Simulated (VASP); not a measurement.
# BAs (F-43m) in VASP: single point with LDA

Aim: the single point of BAs with LDA.

Everything below comes from runs of VASP 6.6.1. Logs are shortened: lines on timing, memory, paths and dates and some standing lists are left out, and cuts for length are marked.

## 1. The cell of the first run

The structure is cubic, space group F-43m (No. 216). The conventional cell has a = 4.732 Å, b = 4.732 Å, c = 4.732 Å, α = 90.00°, β = 90.00°, γ = 90.00°. B (site symmetry -43m) has 4 As at 2.05 Å within 2.7 Å. Within 2.7 Å of As (site symmetry -43m) lie 4 B at 2.05 Å.

## 2. Single point, LDA

File INCAR:

```
PREC = Accurate ; ENCUT = 500
EDIFF = 1E-6 ; ISMEAR = 0
SIGMA = 0.02 ; LREAL = F
LASPH = T ; NELM = 120
ALGO = Normal ; ISIF = 2
LWAVE = F ; LCHARG = T
LELF = T ; LVHAR = T
NBANDS = 11 ; GGA_COMPAT = F
```

File KPOINTS:

```
Automatic mesh
0
Gamma
  10 10 10
```

File POSCAR:

```
BAs
1.0
    0.0000000000      2.3659693578      2.3659693578
    2.3659693578      0.0000000000      2.3659693578
    2.3659693578      2.3659693578      0.0000000000
B As
1 1
Direct
    0.0000000000      0.0000000000      0.0000000000
    0.2500000000      0.2500000000      0.2500000000
```

Potentials or basis: VASP PAW LDA potentials, release 64 (B, As).

Command:

```bash
$ cat potpaw_LDA.64/B/POTCAR potpaw_LDA.64/As/POTCAR > POTCAR
$ mpirun -np 1 vasp_std > vasp.out
```

OUTCAR:

```text
PREC = Accurate
   ENCUT = 500
   EDIFF = 1E-6
   ISMEAR = 0
   LREAL = F
   LASPH = T
   NELM = 120
   ISIF = 2

 ion  position               nearest neighbor table
   1  0.000  0.000  0.000-   2 2.05   2 2.05   2 2.05   2 2.05
   2  0.250  0.250  0.250-   1 2.05   1 2.05   1 2.05   1 2.05

  LATTYP: Found a face centered cubic cell.
 ALAT       =     4.7319387156

  Lattice vectors:

 A1 = (   0.0000000000,   2.3659693578,   2.3659693578)
 A2 = (   2.3659693578,   0.0000000000,   2.3659693578)
 A3 = (   2.3659693578,   2.3659693578,   0.0000000000)

Analysis of symmetry for initial positions (statically):
=====================================================================
 Subroutine PRICEL returns:
 Original cell was already a primitive cell.

 Routine SETGRP: Setting up the symmetry group for a
 face centered cubic supercell.

 Subroutine GETGRP returns: Found 24 space group operations
 (whereof 24 operations were pure point group operations)
 out of a pool of 48 trial point group operations.

The static configuration has the point symmetry T_d .

Analysis of symmetry for dynamics (positions and initial velocities):
=====================================================================
 Subroutine PRICEL returns:
 Original cell was already a primitive cell.

 Routine SETGRP: Setting up the symmetry group for a
 face centered cubic supercell.

 Subroutine GETGRP returns: Found 24 space group operations
 (whereof 24 operations were pure point group operations)
 out of a pool of 48 trial point group operations.

The dynamic configuration has the point symmetry T_d .

 Subroutine INISYM returns: Found 24 space group operations
 (whereof 24 operations are pure point group operations),
 and found     1 'primitive' translations

----------------------------------------------------------------------------------------

                                     Primitive cell

  volume of cell :      26.4885

  direct lattice vectors                    reciprocal lattice vectors
     0.000000000  2.365969358  2.365969358    -0.211329871  0.211329871  0.211329871
     2.365969358  0.000000000  2.365969358     0.211329871 -0.211329871  0.211329871
     2.365969358  2.365969358  0.000000000     0.211329871  0.211329871 -0.211329871

  length of vectors
     3.345985954  3.345985954  3.345985954     0.366034074  0.366034074  0.366034074

  position of ions in fractional coordinates (direct lattice)
     0.000000000  0.000000000  0.000000000
     0.250000000  0.250000000  0.250000000

  ion indices of the primitive-cell ions
   primitive index   ion index
                 1           1
                 2           2

----------------------------------------------------------------------------------------

 KPOINTS: Automatic mesh

Automatic generation of k-mesh.
 Grid dimensions read from file:
 generate k-points for:   10   10   10

 Generating k-lattice:

  Cartesian coordinates                     Fractional coordinates (reciprocal lattice)
    -0.021132987  0.021132987  0.021132987     0.100000000  0.000000000  0.000000000
     0.021132987 -0.021132987  0.021132987     0.000000000  0.100000000  0.000000000
     0.021132987  0.021132987 -0.021132987     0.000000000  0.000000000  0.100000000

  Length of vectors
     0.036603407  0.036603407  0.036603407

  Shift w.r.t. Gamma in fractional coordinates (k-lattice)
     0.000000000  0.000000000  0.000000000

 Subroutine IBZKPT returns following result:
 ===========================================

 Found     47 irreducible k-points:

 Following reciprocal coordinates:
            Coordinates               Weight
  0.000000  0.000000  0.000000      1.000000
  0.100000  0.000000  0.000000      8.000000
  0.200000  0.000000  0.000000      8.000000
  0.300000  0.000000  0.000000      8.000000
  0.400000  0.000000  0.000000      8.000000
  0.500000  0.000000  0.000000      4.000000
[... 16 lines left out ...]
  0.300000  0.300000  0.000000      6.000000
  0.400000  0.300000  0.000000     24.000000
 [... further k-points ...]
   k-points           NKPTS =     47   k-points in BZ     NKDIM =     47   number of bands    NBANDS=     11
   number of dos      NEDOS =    301   number of ions     NIONS =      2
   total plane-waves  NPLWV =  13824
   dimension x,y,z NGX =    24 NGY =   24 NGZ =   24
   dimension x,y,z NGXF=    48 NGYF=   48 NGZF=   48
   ions per type =               1   1
   NGX,Y,Z   is equivalent  to a cutoff of  11.92, 11.92, 11.92 a.u.
   NGXF,Y,Z  is equivalent  to a cutoff of  23.85, 23.85, 23.85 a.u.
 SYSTEM =  unknown system
   PREC   = accura    normal or accurate (medium, high low for compatibility)
   ISTART =      0    job   : 0-new  1-cont  2-samecut
   ICHARG =      2    charge: 1-file 2-atom 10-const
   ISPIN  =      1    spin polarized calculation?
   LNONCOLLINEAR =      F non collinear calculations
   LSORBIT =      F    spin-orbit coupling
   LASPH  =      T    aspherical Exc in radial PAW
   ENCUT  =  500.0 eV  36.75 Ry    6.06 a.u.   6.10  6.10  6.10*2*pi/ulx,y,z
   NELM   =    120;   NELMIN=  2; NELMDL= -5     # of ELM steps
   EDIFF  = 0.1E-05   stopping-criterion for ELM
   LREAL  =      F    real-space projection
[... 7 lines left out ...]
   TEBEG  =    0.0;   TEEND  =   0.0 temperature during run
   PSTRESS=    0.0 pullay stress
   NELECT =       8.0000    total number of electrons
   NUPDOWN=      -1.0000    fix difference up-down
   EMIN   =  10.00;   EMAX   =-10.00  energy-range for DOS
   EFERMI =   0.00;   METHOD = LEGACY
   ISMEAR =     0;   SIGMA  =   0.02  broadening in eV -4-tet -1-fermi 0-gaus
   EFERMI_NEDOS =   21; number of points for ismear=-14 and -15
   IALGO  =     38    algorithm
   IMIX   =      4    mixing-type and parameters
     AMIX     =   0.40;   BMIX     =  1.00
     AMIX_MAG =   1.60;   BMIX_MAG =  1.00
  volume/ion in A,a.u.               =      13.24        89.38
  Fermi-wavevector in a.u.,A,eV,Ry     =   1.098379  2.075636 16.414576  1.206437
  Thomas-Fermi vector in A             =   2.234756
   LORBIT       =      0    0 simple, 1 ext, 2 COOP (PROOUT), +10 PAW based schemes
   GGA     = CA    functional components
   LHFCALC =     F    Hartree Fock is set to
   AEXX    =    0.0000 exact exchange contribution
   IVDW    =     0    specifies the selected vdW correction
   LEPSILON=     F    determine dielectric tensor
   LRPA    =     F    only Hartree local field effects (RPA)
 non-spin polarized calculation
 Gauss-broadening in eV      SIGMA  =   0.02
  energy-cutoff  :      500.00
  volume of cell :       26.49
 maximum number of plane-waves:       692
   NGX = 13   NGY = 13   NGZ = 13

 number of electron       8.0000001 magnetization

 Free energy of the ion-electron system (eV)
  ---------------------------------------------------
  ext. energy  EPLUGINS =         0.00000000
  ---------------------------------------------------
  free energy    TOTEN  =       -12.92567217 eV

  energy without entropy =      -12.92567217  energy(sigma->0) =      -12.92567217

 E-fermi :   6.5687     XC(G=0): -10.9028

 val. band max:        6.4817252083   @ k =   0.0000   0.0000   0.0000
 cond. band min:       7.5783122652   @ k =   0.4000   0.4000   0.0000
 fundamental gap:      1.0965870569
 Fermi energy:         6.5687345937

 k-point     1 :       0.0000    0.0000    0.0000
  band No.  band energies     occupation
      1      -9.1557      2.00000
      2       6.4817      2.00000
      3       6.4817      2.00000
      4       6.4817      2.00000
      5       9.7681      0.00000
      6       9.7681      0.00000
      7       9.7681      0.00000
      8      11.5403      0.00000
      9      15.9827      0.00000
     10      19.6336      0.00000
     11      19.6336      0.00000

 k-point     2 :       0.1000    0.0000    0.0000
  band No.  band energies     occupation
      1      -8.9877      2.00000
      2       5.0761      2.00000
      3       6.1702      2.00000
      4       6.1702      2.00000
      5       9.9651      0.00000
      6      10.1762      0.00000
      7      10.1762      0.00000
      8      12.3385      0.00000
      9      16.6474      0.00000
     10      18.4660      0.00000
     11      18.4660      0.00000

 k-point     3 :       0.2000    0.0000    0.0000
  band No.  band energies     occupation
      1      -8.4917      2.00000
      2       2.6712      2.00000
      3       5.5805      2.00000
      4       5.5805      2.00000
      5       9.8080      0.00000
      6      10.9050      0.00000
      7      10.9050      0.00000
      8      13.8390      0.00000
      9      17.6686      0.00000
     10      17.7183      0.00000
     11      17.7183      0.00000

 k-point     4 :       0.3000    0.0000    0.0000
  band No.  band energies     occupation
      1      -7.7034      2.00000
      2       0.3310      2.00000
      3       5.0611      2.00000
      4       5.0611      2.00000
      5       9.5658      0.00000
      6      11.2999      0.00000
      7      11.2999      0.00000
      8      14.9589      0.00000
      9      17.8258      0.00000
     10      18.1798      0.00000
     11      18.1798      0.00000

 k-point     5 :       0.4000    0.0000    0.0000
  band No.  band energies     occupation
      1      -6.7548      2.00000
      2      -1.5932      2.00000
      3       4.7287      2.00000
      4       4.7287      2.00000
      5       9.4005      0.00000
      6      11.3105      0.00000
      7      11.3105      0.00000
      8      15.2540      0.00000
      9      18.5594      0.00000
     10      19.7366      0.00000
     11      19.7366      0.00000
[... 211 lines left out ...]
 k-point    21 :      -0.3000    0.2000    0.0000
  band No.  band energies     occupation
      1      -6.5400      2.00000
      2      -0.6512      2.00000
      3       1.7487      2.00000
      4       4.4751      2.00000
      5      10.0359      0.00000
      6      12.4692      0.00000
      7      12.7530      0.00000
      8      14.6826      0.00000
      9      17.2315      0.00000
     10      18.6171      0.00000
     11      21.9200      0.00000

 k-point    22 :      -0.2000    0.2000    0.0000
  band No.  band energies     occupation
      1      -7.4340      2.00000
      2       0.9664      2.00000
      3       2.2903      2.00000
      4       5.1566      2.00000
      5      10.4878      0.00000
      6      11.6422      0.00000
      7      12.5468      0.00000
      8      13.5598      0.00000
      9      16.4018      0.00000
     10      19.1122      0.00000
     11      20.8167      0.00000

 k-point    23 :       0.3000    0.3000    0.0000
  band No.  band energies     occupation
      1      -7.1949      2.00000
      2       1.2800      2.00000
      3       3.1994      2.00000
      4       3.1994      2.00000
      5       7.8118      0.00000
      6      10.0935      0.00000
      7      15.0409      0.00000
      8      15.0409      0.00000
      9      17.6398      0.00000
     10      21.6638      0.00000
     11      21.8125      0.00000

 k-point    24 :       0.4000    0.3000    0.0000
  band No.  band energies     occupation
      1      -6.4487      2.00000
      2       0.0063      2.00000
      3       2.3874      2.00000
      4       2.8955      2.00000
      5       8.1153      0.00000
      6       9.8268      0.00000
      7      15.4445      0.00000
      8      15.6587      0.00000
      9      18.6265      0.00000
     10      22.4871      0.00000
     11      22.5762      0.00000

 [... further k-points ...]

------------------------ aborting loop because EDIFF is reached ----------------------------------------

  FORCE on cell =-STRESS in cart. coord.  units (eV):
  Direction    XX          YY          ZZ          XY          YZ          ZX
  --------------------------------------------------------------------------------------
  -------------------------------------------------------------------------------------
  Total        0.1626966      0.1626966      0.1626966     -0.0000000      0.0000000      0.0000000
  in kB        9.8408274      9.8408274      9.8408274     -0.0000000      0.0000000      0.0000000
  external PRESSURE =       9.8408274 kB  Pullay stress =       0.0000000 kB

 VOLUME and BASIS-vectors are now :
 -----------------------------------------------------------------------------
  energy-cutoff  :      500.00
  volume of cell :       26.49
      direct lattice vectors                 reciprocal lattice vectors
     0.000000000  2.365969358  2.365969358    -0.211329871  0.211329871  0.211329871
     2.365969358  0.000000000  2.365969358     0.211329871 -0.211329871  0.211329871
     2.365969358  2.365969358  0.000000000     0.211329871  0.211329871 -0.211329871

 POSITION                                       TOTAL-FORCE (eV/Angst)
 -----------------------------------------------------------------------------------
      0.00000      0.00000      0.00000        -0.000000      0.000000     -0.000000
      1.18298      1.18298      1.18298         0.000000     -0.000000      0.000000
 -----------------------------------------------------------------------------------
    total drift:                                0.000000      0.000000      0.000000

  FREE ENERGIE OF THE ION-ELECTRON SYSTEM (eV)
  ---------------------------------------------------
  free  energy   TOTEN  =       -12.9256721727 eV

  energy  without entropy=      -12.9256721727  energy(sigma->0) =      -12.92567217
```

It took 8.9 s on 1 thread of Intel Xeon (Emerald Rapids), shared host; peak memory 0.13 GiB.

Results:

```
Free energy            : -12.9257 eV
Pressure               : 1.0 GPa
Band gap on the k mesh : 1.10 eV (least direct gap 3.29 eV)
```

A k mesh can miss the band edges.
